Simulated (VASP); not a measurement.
# CdTe (F-43m) in VASP: single point with LDA

Aim: the single point of CdTe with LDA.

Everything below comes from runs of VASP 6.6.1. Logs are shortened: lines on timing, memory, paths and dates and some standing lists are left out, and cuts for length are marked.

## 1. The cell of the first run

Symmetry: F-43m, No. 216, cubic system. The conventional cell has a = 6.410 Å, b = 6.410 Å, c = 6.410 Å, α = 90.00°, β = 90.00°, γ = 90.00°. Cd (site symmetry -43m) has 4 Te at 2.78 Å within 3.7 Å. Te (site symmetry -43m) has 4 Cd at 2.78 Å within 3.7 Å.

## 2. Single point, LDA

INCAR reads:

```
PREC     = Accurate       # precision mode
ENCUT    = 500            # plane-wave cutoff, eV
EDIFF    = 1E-6           # SCF threshold, eV
ISMEAR   = 0              # smearing method
SIGMA    = 0.02           # smearing width, eV
LREAL    = False          # projectors in reciprocal space
LASPH    = True           # aspherical terms in the spheres
NELM     = 120            # most SCF steps
ALGO     = Normal         # electronic algorithm
ISIF     = 2              # what is computed and relaxed
LWAVE    = False          # write WAVECAR
LCHARG   = True           # write CHGCAR
LELF     = True           # ELF
LVHAR    = True         
NBANDS   = 16             # bands
GGA_COMPAT= False
```

KPOINTS reads:

```
Automatic mesh
0
Gamma
  8 8 8
```

POSCAR reads:

```
CdTe
1.0
    0.0000000000      3.2049167190      3.2049167190
    3.2049167190      0.0000000000      3.2049167190
    3.2049167190      3.2049167190      0.0000000000
Cd Te
1 1
Direct
    0.0000000000      0.0000000000      0.0000000000
    0.7500000000      0.7500000000      0.7500000000
```

Potentials or basis: VASP PAW LDA potentials, release 64 (Cd, Te).

Command:

```
cat potpaw_LDA.64/Cd/POTCAR potpaw_LDA.64/Te/POTCAR > POTCAR
mpirun -np 1 vasp_std > vasp.out
```

OUTCAR:

```text
PREC = Accurate
   ENCUT = 500
   EDIFF = 1E-6
   ISMEAR = 0
   LREAL = False
   LASPH = True
   NELM = 120
   ISIF = 2

 ion  position               nearest neighbor table
   1  0.000  0.000  0.000-   2 2.78   2 2.78   2 2.78   2 2.78
   2  0.750  0.750  0.750-   1 2.78   1 2.78   1 2.78   1 2.78

  LATTYP: Found a face centered cubic cell.
 ALAT       =     6.4098334380

  Lattice vectors:

 A1 = (   0.0000000000,   3.2049167190,   3.2049167190)
 A2 = (   3.2049167190,   0.0000000000,   3.2049167190)
 A3 = (   3.2049167190,   3.2049167190,   0.0000000000)

Analysis of symmetry for initial positions (statically):
=====================================================================
 Subroutine PRICEL returns:
 Original cell was already a primitive cell.

 Routine SETGRP: Setting up the symmetry group for a
 face centered cubic supercell.

 Subroutine GETGRP returns: Found 24 space group operations
 (whereof 24 operations were pure point group operations)
 out of a pool of 48 trial point group operations.

The static configuration has the point symmetry T_d .

Analysis of symmetry for dynamics (positions and initial velocities):
=====================================================================
 Subroutine PRICEL returns:
 Original cell was already a primitive cell.

 Routine SETGRP: Setting up the symmetry group for a
 face centered cubic supercell.

 Subroutine GETGRP returns: Found 24 space group operations
 (whereof 24 operations were pure point group operations)
 out of a pool of 48 trial point group operations.

The dynamic configuration has the point symmetry T_d .

 Subroutine INISYM returns: Found 24 space group operations
 (whereof 24 operations are pure point group operations),
 and found     1 'primitive' translations

----------------------------------------------------------------------------------------

                                     Primitive cell

  volume of cell :      65.8385

  direct lattice vectors                    reciprocal lattice vectors
     0.000000000  3.204916719  3.204916719    -0.156010294  0.156010294  0.156010294
     3.204916719  0.000000000  3.204916719     0.156010294 -0.156010294  0.156010294
     3.204916719  3.204916719  0.000000000     0.156010294  0.156010294 -0.156010294

  length of vectors
     4.532436690  4.532436690  4.532436690     0.270217756  0.270217756  0.270217756

  position of ions in fractional coordinates (direct lattice)
     0.000000000  0.000000000  0.000000000
     0.750000000  0.750000000  0.750000000

  ion indices of the primitive-cell ions
   primitive index   ion index
                 1           1
                 2           2

----------------------------------------------------------------------------------------

 KPOINTS: Automatic mesh

Automatic generation of k-mesh.
 Grid dimensions read from file:
 generate k-points for:    8    8    8

 Generating k-lattice:

  Cartesian coordinates                     Fractional coordinates (reciprocal lattice)
    -0.019501287  0.019501287  0.019501287     0.125000000  0.000000000  0.000000000
     0.019501287 -0.019501287  0.019501287     0.000000000  0.125000000  0.000000000
     0.019501287  0.019501287 -0.019501287     0.000000000  0.000000000  0.125000000

  Length of vectors
     0.033777219  0.033777219  0.033777219

  Shift w.r.t. Gamma in fractional coordinates (k-lattice)
     0.000000000  0.000000000  0.000000000

 Subroutine IBZKPT returns following result:
 ===========================================

 Found     29 irreducible k-points:

 Following reciprocal coordinates:
            Coordinates               Weight
  0.000000  0.000000  0.000000      1.000000
  0.125000  0.000000  0.000000      8.000000
  0.250000  0.000000  0.000000      8.000000
  0.375000  0.000000  0.000000      8.000000
  0.500000  0.000000  0.000000      4.000000
  0.125000  0.125000  0.000000      6.000000
[... 16 lines left out ...]
  0.500000  0.250000  0.125000     48.000000
 -0.375000  0.250000  0.125000     24.000000
 [... further k-points ...]
   k-points           NKPTS =     29   k-points in BZ     NKDIM =     29   number of bands    NBANDS=     16
   number of dos      NEDOS =    301   number of ions     NIONS =      2
   total plane-waves  NPLWV =  46656
   dimension x,y,z NGX =    36 NGY =   36 NGZ =   36
   dimension x,y,z NGXF=    72 NGYF=   72 NGZF=   72
   ions per type =               1   1
   NGX,Y,Z   is equivalent  to a cutoff of  13.20, 13.20, 13.20 a.u.
   NGXF,Y,Z  is equivalent  to a cutoff of  26.41, 26.41, 26.41 a.u.
 SYSTEM =  unknown system
   PREC   = accura    normal or accurate (medium, high low for compatibility)
   ISTART =      0    job   : 0-new  1-cont  2-samecut
   ICHARG =      2    charge: 1-file 2-atom 10-const
   ISPIN  =      1    spin polarized calculation?
   LNONCOLLINEAR =      F non collinear calculations
   LSORBIT =      F    spin-orbit coupling
   LASPH  =      T    aspherical Exc in radial PAW
   ENCUT  =  500.0 eV  36.75 Ry    6.06 a.u.   8.26  8.26  8.26*2*pi/ulx,y,z
   NELM   =    120;   NELMIN=  2; NELMDL= -5     # of ELM steps
   EDIFF  = 0.1E-05   stopping-criterion for ELM
   LREAL  =      F    real-space projection
   EDIFFG = 0.1E-04   stopping-criterion for IOM
   NSW    =      0    number of steps for IOM
   IBRION =     -1    ionic relax: 0-MD 1-quasi-New 2-CG
   NFREE  =      0    steps in history (QN), initial steepest desc. (CG)
   ISIF   =      2    stress and relaxation
   ISYM   =      2    0-nonsym 1-usesym 2-fastsym
   POTIM  = 0.5000    time-step for ionic-motion
   TEBEG  =    0.0;   TEEND  =   0.0 temperature during run
   PSTRESS=    0.0 pullay stress
   NELECT =      18.0000    total number of electrons
   NUPDOWN=      -1.0000    fix difference up-down
   EMIN   =  10.00;   EMAX   =-10.00  energy-range for DOS
   EFERMI =   0.00;   METHOD = LEGACY
   ISMEAR =     0;   SIGMA  =   0.02  broadening in eV -4-tet -1-fermi 0-gaus
   EFERMI_NEDOS =   21; number of points for ismear=-14 and -15
   IALGO  =     38    algorithm
   IMIX   =      4    mixing-type and parameters
     AMIX     =   0.40;   BMIX     =  1.00
     AMIX_MAG =   1.60;   BMIX_MAG =  1.00
  volume/ion in A,a.u.               =      32.92       222.15
  Fermi-wavevector in a.u.,A,eV,Ry     =   1.062524  2.007880 15.360408  1.128958
  Thomas-Fermi vector in A             =   2.197978
   LORBIT       =      0    0 simple, 1 ext, 2 COOP (PROOUT), +10 PAW based schemes
   GGA     = CA    functional components
   LHFCALC =     F    Hartree Fock is set to
   AEXX    =    0.0000 exact exchange contribution
   IVDW    =     0    specifies the selected vdW correction
   LEPSILON=     F    determine dielectric tensor
   LRPA    =     F    only Hartree local field effects (RPA)
 non-spin polarized calculation
 Gauss-broadening in eV      SIGMA  =   0.02
  energy-cutoff  :      500.00
  volume of cell :       65.84
 maximum number of plane-waves:      1700
 NGX is ok and might be reduce to    36

 number of electron      17.9999995 magnetization

 Free energy of the ion-electron system (eV)
  ---------------------------------------------------
  ext. energy  EPLUGINS =         0.00000000
  ---------------------------------------------------
  free energy    TOTEN  =        -6.05088953 eV

  energy without entropy =       -6.05088953  energy(sigma->0) =       -6.05088953

 E-fermi :   2.6000     XC(G=0):  -9.0902

 val. band max:        2.4667522424   @ k =   0.0000   0.0000   0.0000
 cond. band min:       3.1203765533   @ k =   0.0000   0.0000   0.0000
 fundamental gap:      0.6536243108
 Fermi energy:         2.6000159087

 k-point     1 :       0.0000    0.0000    0.0000
  band No.  band energies     occupation
      1      -8.9692      2.00000
      2      -5.9453      2.00000
      3      -5.9453      2.00000
      4      -5.9453      2.00000
      5      -5.6557      2.00000
      6      -5.6557      2.00000
[... 8 lines left out ...]
     15      11.8604      0.00000
     16      11.8604      0.00000

 k-point     2 :       0.1250    0.0000    0.0000
  band No.  band energies     occupation
      1      -8.9054      2.00000
      2      -5.9330      2.00000
      3      -5.9330      2.00000
      4      -5.8994      2.00000
      5      -5.6569      2.00000
      6      -5.6569      2.00000
[... 8 lines left out ...]
     15      11.0676      0.00000
     16      11.0676      0.00000

 k-point     3 :       0.2500    0.0000    0.0000
  band No.  band energies     occupation
      1      -8.7501      2.00000
      2      -5.9056      2.00000
      3      -5.9056      2.00000
      4      -5.7407      2.00000
      5      -5.6566      2.00000
      6      -5.6566      2.00000
[... 8 lines left out ...]
     15      10.8582      0.00000
     16      10.8582      0.00000

 k-point     4 :       0.3750    0.0000    0.0000
  band No.  band energies     occupation
      1      -8.5955      2.00000
      2      -5.8829      2.00000
      3      -5.8829      2.00000
      4      -5.6507      2.00000
      5      -5.6507      2.00000
      6      -5.4654      2.00000
[... 8 lines left out ...]
     15      11.6830      0.00000
     16      11.6830      0.00000
[... 324 lines left out ...]
 k-point    22 :       0.3750    0.2500    0.1250
  band No.  band energies     occupation
      1      -8.6362      2.00000
      2      -5.8748      2.00000
      3      -5.8617      2.00000
      4      -5.7165      2.00000
      5      -5.6462      2.00000
      6      -5.5774      2.00000
[... 8 lines left out ...]
     15      12.2383      0.00000
     16      12.8229      0.00000

 k-point    23 :       0.5000    0.2500    0.1250
  band No.  band energies     occupation
      1      -8.5154      2.00000
      2      -5.8533      2.00000
      3      -5.8419      2.00000
      4      -5.6891      2.00000
      5      -5.6457      2.00000
      6      -5.3362      2.00000
[... 8 lines left out ...]
     15      12.3890      0.00000
     16      13.0969      0.00000

 k-point    24 :      -0.3750    0.2500    0.1250
  band No.  band energies     occupation
      1      -8.4666      2.00000
      2      -5.8482      2.00000
      3      -5.8335      2.00000
      4      -5.6748      2.00000
      5      -5.6506      2.00000
      6      -5.1801      2.00000
[... 8 lines left out ...]
     15      12.4799      0.00000
     16      13.0560      0.00000

 [... further k-points ...]

------------------------ aborting loop because EDIFF is reached ----------------------------------------

  FORCE on cell =-STRESS in cart. coord.  units (eV):
  Direction    XX          YY          ZZ          XY          YZ          ZX
  --------------------------------------------------------------------------------------
  -------------------------------------------------------------------------------------
  Total        0.0997645      0.0997645      0.0997645     -0.0000000      0.0000000     -0.0000000
  in kB        2.4277643      2.4277643      2.4277643     -0.0000000      0.0000000     -0.0000000
  external PRESSURE =       2.4277643 kB  Pullay stress =       0.0000000 kB

 VOLUME and BASIS-vectors are now :
 -----------------------------------------------------------------------------
  energy-cutoff  :      500.00
  volume of cell :       65.84
      direct lattice vectors                 reciprocal lattice vectors
     0.000000000  3.204916719  3.204916719    -0.156010294  0.156010294  0.156010294
     3.204916719  0.000000000  3.204916719     0.156010294 -0.156010294  0.156010294
     3.204916719  3.204916719  0.000000000     0.156010294  0.156010294 -0.156010294

 POSITION                                       TOTAL-FORCE (eV/Angst)
 -----------------------------------------------------------------------------------
      0.00000      0.00000      0.00000         0.000000      0.000000      0.000000
      4.80738      4.80738      4.80738        -0.000000     -0.000000     -0.000000
 -----------------------------------------------------------------------------------
    total drift:                               -0.000000     -0.000000     -0.000000

  FREE ENERGIE OF THE ION-ELECTRON SYSTEM (eV)
  ---------------------------------------------------
  free  energy   TOTEN  =        -6.0508895298 eV

  energy  without entropy=       -6.0508895298  energy(sigma->0) =       -6.05088953
```

Wall time 25 s (1 thread of Intel Xeon 8481C, shared host); peak memory 0.18 GiB.

What came out:

```yaml
Free_energy: -6.0509 eV
Pressure: 0.2 GPa
Band_gap_on_the_k_mesh: 0.65 eV
```

Caveat: semilocal functionals underestimate gaps, and a narrow one can read as zero; spin-orbit coupling is left out, which moves the levels of the heavy elements.
